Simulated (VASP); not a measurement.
# Y (a cell with a defect) in VASP: single point with PBEsol

Aim: the single point of Y (a cell with a defect) with PBEsol.

Everything below comes from runs of VASP 6.6.1. Logs are shortened: lines on timing, memory, paths and dates and some standing lists are left out, and cuts for length are marked.

## Step 1: The cell of the first run

The cell holds a defect, 15 atoms: a = 7.346 Å, b = 7.346 Å, c = 11.661 Å, α = 90.00°, β = 90.00°, γ = 120.00°.

## Step 2: Single point, PBEsol

The input, INCAR:

```
PREC = Accurate
ENCUT = 520
EDIFF = 1E-7
ISMEAR = -1
SIGMA = 0.1
LREAL = Auto
LASPH = T
NELM = 60
ALGO = Normal
ISIF = 2
LWAVE = F
LCHARG = F
GGA = PS
NBANDS = 96
```

The input, KPOINTS:

```
Automatic mesh
0
Gamma
  2 2 2
```

The input, POSCAR:

```
Y
1.0
    7.3463214000      0.0000000000      0.0000000000
   -3.6731607000      6.3621056600      0.0000000000
    0.0000000000      0.0000000000     11.6613401400
Y
15
Direct
    0.1706054324      0.3353265592      0.1191796126
    0.1778793015      0.3772384692      0.6327402264
    0.3380294650      0.1741723667      0.8671260660
    0.1630972671      0.8308370345      0.1311704300
    0.3349207448      0.6555197639      0.3686007739
    0.1958948841      0.9133765314      0.5708982776
    0.3377550402      0.6795981128      0.8789071305
    0.6689444628      0.3249542071      0.1176640921
    0.8431210952      0.1381171654      0.3804249723
    0.6955637708      0.3662581423      0.6332506308
    0.8425358962      0.1778156573      0.8765701778
    0.6658852726      0.8247657742      0.1229826918
    0.7904326359      0.6165867418      0.3702964623
    0.6791692539      0.8553675922      0.6256720851
    0.8429035788      0.6752281759      0.8763432742
```

Potentials or basis: VASP PAW PBE potentials, release 64 (Y_sv).

The run is started by

```sh
cat potpaw_PBE.64/Y_sv/POTCAR > POTCAR
mpirun -np 1 vasp_std > vasp.out
```

OUTCAR:

```text
PREC = Accurate
   ENCUT = 520
   EDIFF = 1E-7
   ISMEAR = -1
   LREAL = Auto
   LASPH = T
   NELM = 60
   ISIF = 2
   GGA = PS

 ion  position               nearest neighbor table
   1  0.171  0.335  0.119-  11 3.52   5 3.55   7 3.56   3 3.61  12 3.62   8 3.65   4 3.67   4 3.68
                             9 3.70   8 3.70  12 3.73
   2  0.178  0.377  0.633-   7 3.46  10 3.50   6 3.55   5 3.56  11 3.56   3 3.58  14 3.60   9 3.67
                            14 3.75  10 3.84   6 3.94
   3  0.338  0.174  0.867-  10 3.55   2 3.58   8 3.60   1 3.61   7 3.63  15 3.65  11 3.66  11 3.69
                            15 3.70   7 3.72   4 3.78   6 3.83
   4  0.163  0.831  0.131-   5 3.54   7 3.60  15 3.60  12 3.63  13 3.67   1 3.67   8 3.68   8 3.68
                             1 3.68  12 3.72   3 3.78
   5  0.335  0.656  0.369-   6 3.48  13 3.50   4 3.54   1 3.55  12 3.56   2 3.56   9 3.65   9 3.71
                            14 3.72  13 3.86
   6  0.196  0.913  0.571-   5 3.48   2 3.55  13 3.55  10 3.59  14 3.66   3 3.83  14 3.83  10 3.93
                             2 3.94  15 4.24   9 4.32   7 4.33
   7  0.338  0.680  0.879-   2 3.46  12 3.53   1 3.56   4 3.60  15 3.62   3 3.63  11 3.66  14 3.67
                            11 3.68   3 3.72  15 3.73   6 4.33
   8  0.669  0.325  0.118-  11 3.48  13 3.49  15 3.59   3 3.60   1 3.65  12 3.66   4 3.68   4 3.68
                            12 3.68   1 3.70   9 3.83
   9  0.843  0.138  0.380-  14 3.38  12 3.61   5 3.65  13 3.66   2 3.67   1 3.70   5 3.71  13 3.73
                            10 3.81   8 3.83   6 4.32
  10  0.696  0.366  0.633-  15 3.45  13 3.46   2 3.50   3 3.55  11 3.55   6 3.59  14 3.66  14 3.70
                             9 3.81   2 3.84   6 3.93
  11  0.843  0.178  0.877-   8 3.48   1 3.52  10 3.55   2 3.56  14 3.57  12 3.65  15 3.65   3 3.66
                             7 3.66   7 3.68  15 3.69   3 3.69
  12  0.666  0.825  0.123-   7 3.53  15 3.55   5 3.56  13 3.59   9 3.61   1 3.62   4 3.63  11 3.65
                             8 3.66   8 3.68   4 3.72   1 3.73
  13  0.790  0.617  0.370-  10 3.46   8 3.49   5 3.50   6 3.55  12 3.59   9 3.66   4 3.67   9 3.73
                            14 3.75   5 3.86
  14  0.679  0.855  0.626-   9 3.38  11 3.57   2 3.60  15 3.65  10 3.66   6 3.66   7 3.67  10 3.70
                             5 3.72  13 3.75   2 3.75   6 3.83
  15  0.843  0.675  0.876-  10 3.45  12 3.55   8 3.59   4 3.60   7 3.62  14 3.65  11 3.65   3 3.65
                            11 3.69   3 3.70   7 3.73   6 4.24

  LATTYP: Found a hexagonal cell.
 ALAT       =     7.3463214000
 C/A-ratio  =     1.5873713530

  Lattice vectors:

 A1 = (   7.3463214000,   0.0000000000,   0.0000000000)
 A2 = (  -3.6731607000,   6.3621056600,   0.0000000000)
 A3 = (   0.0000000000,   0.0000000000,  11.6613401400)

Analysis of symmetry for initial positions (statically):
=====================================================================
 Subroutine PRICEL returns:
 Original cell was already a primitive cell.

 Routine SETGRP: Setting up the symmetry group for a
 hexagonal supercell.

 Subroutine GETGRP returns: Found  1 space group operations
 (whereof  1 operations were pure point group operations)
 out of a pool of 24 trial point group operations.

The static configuration has the point symmetry C_1 .

Analysis of symmetry for dynamics (positions and initial velocities):
=====================================================================
 Subroutine PRICEL returns:
 Original cell was already a primitive cell.

 Routine SETGRP: Setting up the symmetry group for a
 hexagonal supercell.

 Subroutine GETGRP returns: Found  1 space group operations
 (whereof  1 operations were pure point group operations)
 out of a pool of 24 trial point group operations.

The dynamic configuration has the point symmetry C_1 .

 Subroutine INISYM returns: Found  1 space group operations
 (whereof  1 operations are pure point group operations),
 and found     1 'primitive' translations

----------------------------------------------------------------------------------------

                                     Primitive cell

  volume of cell :     545.0286

  direct lattice vectors                    reciprocal lattice vectors
[... 55 lines left out ...]
     0.000000000  0.000000000  0.042876719     0.000000000  0.000000000  0.500000000

  Length of vectors
     0.078590376  0.078590333  0.042876719

  Shift w.r.t. Gamma in fractional coordinates (k-lattice)
     0.000000000  0.000000000  0.000000000

 Subroutine IBZKPT returns following result:
 ===========================================

 Found      8 irreducible k-points:

 Following reciprocal coordinates:
            Coordinates               Weight
  0.000000  0.000000  0.000000      1.000000
  0.500000  0.000000  0.000000      1.000000
  0.000000  0.500000  0.000000      1.000000
  0.500000  0.500000  0.000000      1.000000
  0.000000  0.000000  0.500000      1.000000
  0.500000  0.000000  0.500000      1.000000
  0.000000  0.500000  0.500000      1.000000
  0.500000  0.500000  0.500000      1.000000
   k-points           NKPTS =      8   k-points in BZ     NKDIM =      8   number of bands    NBANDS=     96
   number of dos      NEDOS =    301   number of ions     NIONS =     15
   total plane-waves  NPLWV = 282240
   dimension x,y,z NGX =    56 NGY =   56 NGZ =   90
   dimension x,y,z NGXF=   112 NGYF=  112 NGZF=  180
   ions per type =              15
   NGX,Y,Z   is equivalent  to a cutoff of  12.67, 12.67, 12.83 a.u.
   NGXF,Y,Z  is equivalent  to a cutoff of  25.35, 25.35, 25.66 a.u.
 SYSTEM =  unknown system
   PREC   = accura    normal or accurate (medium, high low for compatibility)
   ISTART =      0    job   : 0-new  1-cont  2-samecut
   ICHARG =      2    charge: 1-file 2-atom 10-const
   ISPIN  =      1    spin polarized calculation?
   LNONCOLLINEAR =      F non collinear calculations
   LSORBIT =      F    spin-orbit coupling
   LASPH  =      T    aspherical Exc in radial PAW
   ENCUT  =  520.0 eV  38.22 Ry    6.18 a.u.  13.66 13.66 21.68*2*pi/ulx,y,z
   NELM   =     60;   NELMIN=  2; NELMDL= -5     # of ELM steps
   EDIFF  = 0.1E-06   stopping-criterion for ELM
   LREAL  =      T    real-space projection
   EDIFFG = 0.1E-05   stopping-criterion for IOM
   NSW    =      0    number of steps for IOM
   IBRION =     -1    ionic relax: 0-MD 1-quasi-New 2-CG
   NFREE  =      0    steps in history (QN), initial steepest desc. (CG)
   ISIF   =      2    stress and relaxation
   ISYM   =      2    0-nonsym 1-usesym 2-fastsym
   POTIM  = 0.5000    time-step for ionic-motion
   TEBEG  =    0.0;   TEEND  =   0.0 temperature during run
   PSTRESS=    0.0 pullay stress
   NELECT =     165.0000    total number of electrons
   NUPDOWN=      -1.0000    fix difference up-down
   EMIN   =  10.00;   EMAX   =-10.00  energy-range for DOS
   EFERMI =   0.00;   METHOD = LEGACY
   ISMEAR =    -1;   SIGMA  =   0.10  broadening in eV -4-tet -1-fermi 0-gaus
   EFERMI_NEDOS =   21; number of points for ismear=-14 and -15
   IALGO  =     38    algorithm
   IMIX   =      4    mixing-type and parameters
     AMIX     =   0.40;   BMIX     =  1.00
     AMIX_MAG =   1.60;   BMIX_MAG =  1.00
  volume/ion in A,a.u.               =      36.34       245.20
  Fermi-wavevector in a.u.,A,eV,Ry     =   1.099250  2.077281 16.440601  1.208350
  Thomas-Fermi vector in A             =   2.235641
   LORBIT       =      0    0 simple, 1 ext, 2 COOP (PROOUT), +10 PAW based schemes
   GGA     = PS    functional components
   LHFCALC =     F    Hartree Fock is set to
   AEXX    =    0.0000 exact exchange contribution
   IVDW    =     0    specifies the selected vdW correction
   LEPSILON=     F    determine dielectric tensor
   LRPA    =     F    only Hartree local field effects (RPA)
 non-spin polarized calculation
  energy-cutoff  :      520.00
  volume of cell :      545.03
 maximum number of plane-waves:     14732
 NGX is ok and might be reduce to    56

 number of electron     165.0000001 magnetization

 Free energy of the ion-electron system (eV)
  ---------------------------------------------------
  ext. energy  EPLUGINS =         0.00000000
  ---------------------------------------------------
  free energy    TOTEN  =       -99.71225426 eV

  energy without entropy =      -98.76373033  energy(sigma->0) =      -99.23799230

 E-fermi :   2.3564     XC(G=0):  -9.1060

 val. band max:        2.3555655479   @ k =   0.5000   0.0000   0.0000
 cond. band min:       2.3567976818   @ k =   0.5000   0.5000   0.5000
 fundamental gap:      0.0012321338
 Fermi energy:         2.3563532313

 k-point     1 :       0.0000    0.0000    0.0000
  band No.  band energies     occupation
      1     -40.7228      2.00000
      2     -40.6188      2.00000
      3     -40.5130      2.00000
      4     -40.4772      2.00000
      5     -40.4579      2.00000
      6     -40.4356      2.00000
[... 765 lines left out ...]
     93       3.1163      0.00100
     94       3.2562      0.00025
 [bands above 94 left out]

------------------------ aborting loop because EDIFF is reached ----------------------------------------

  FORCE on cell =-STRESS in cart. coord.  units (eV):
  Direction    XX          YY          ZZ          XY          YZ          ZX
  --------------------------------------------------------------------------------------
  -------------------------------------------------------------------------------------
  Total      -12.5800111    -11.4200525    -11.9679742      0.0827507      1.8756594     -0.2174917
  in kB      -36.9804626    -33.5706242    -35.1813065      0.2432556      5.5137274     -0.6393433
  external PRESSURE =     -35.2441311 kB  Pullay stress =       0.0000000 kB

 VOLUME and BASIS-vectors are now :
 -----------------------------------------------------------------------------
  energy-cutoff  :      520.00
  volume of cell :      545.03
      direct lattice vectors                 reciprocal lattice vectors
     7.346321400  0.000000000  0.000000000     0.136122550  0.078590333  0.000000000
    -3.673160700  6.362105660  0.000000000     0.000000000  0.157180665  0.000000000
     0.000000000  0.000000000 11.661340140     0.000000000  0.000000000  0.085753437

 POSITION                                       TOTAL-FORCE (eV/Angst)
 -----------------------------------------------------------------------------------
      0.02161      2.13338      1.38979        -0.005278      0.029093     -0.042322
     -0.07890      2.40003      7.37860         0.023442     -0.009291     -0.015197
      1.84351      1.10810     10.11185        -0.001517      0.057648      0.000242
     -1.85363      5.28587      1.52962        -0.015316      0.010233     -0.010928
      0.05261      4.17049      4.29838        -0.014424      0.037259     -0.014873
     -1.91587      5.81100      6.65744        -0.006921     -0.214435      0.304327
     -0.01502      4.32367     10.24924         0.002788      0.005757     -0.023234
      3.72067      2.06739      1.37212         0.013745      0.043421     -0.055995
      5.68651      0.87872      4.43626         0.034042     -0.002994     -0.055463
      3.76451      2.33017      7.38455        -0.016840     -0.017203     -0.024368
      5.53639      1.13128     10.22198        -0.009916     -0.018230     -0.033661
      1.86231      5.24725      1.43414         0.009283      0.028602     -0.012165
      3.54195      3.92279      4.31815         0.014294      0.016233     -0.010874
      1.84749      5.44194      7.29618        -0.026688     -0.001394      0.021896
      3.71202      4.29587     10.21934        -0.000693      0.035300     -0.027383
 -----------------------------------------------------------------------------------
    total drift:                               -0.000211      0.001319      0.001066

  FREE ENERGIE OF THE ION-ELECTRON SYSTEM (eV)
  ---------------------------------------------------
  free  energy   TOTEN  =       -99.7122542638 eV

  energy  without entropy=      -98.7637303335  energy(sigma->0) =      -99.23799230
```

It took 28 min on 1 thread of Intel Xeon Platinum 8488C (Sapphire Rapids), shared host; peak memory 0.73 GiB.

What came out:

```
Free energy            : -99.7123 eV
Pressure               : -3.5 GPa
Largest force          : 0.372 eV/Å
Band gap on the k mesh : zero (an odd number of electrons rules out a gap without spin polarisation)
```

Forces in eV/Å, atoms in the order of the input:
```
Y   -0.005  0.029 -0.042
Y    0.023 -0.009 -0.015
Y   -0.002  0.058  0.000
Y   -0.015  0.010 -0.011
Y   -0.014  0.037 -0.015
Y   -0.007 -0.214  0.304
Y    0.003  0.006 -0.023
Y    0.014  0.043 -0.056
Y    0.034 -0.003 -0.055
Y   -0.017 -0.017 -0.024
Y   -0.010 -0.018 -0.034
Y    0.009  0.029 -0.012
Y    0.014  0.016 -0.011
Y   -0.027 -0.001  0.022
Y   -0.001  0.035 -0.027
```

Caveat: the k points lie up to 0.49 Å⁻¹ apart, too coarse for converged energies and pressures of a metal; the PAW data sets were made with another functional, which shifts forces and pressure a little.
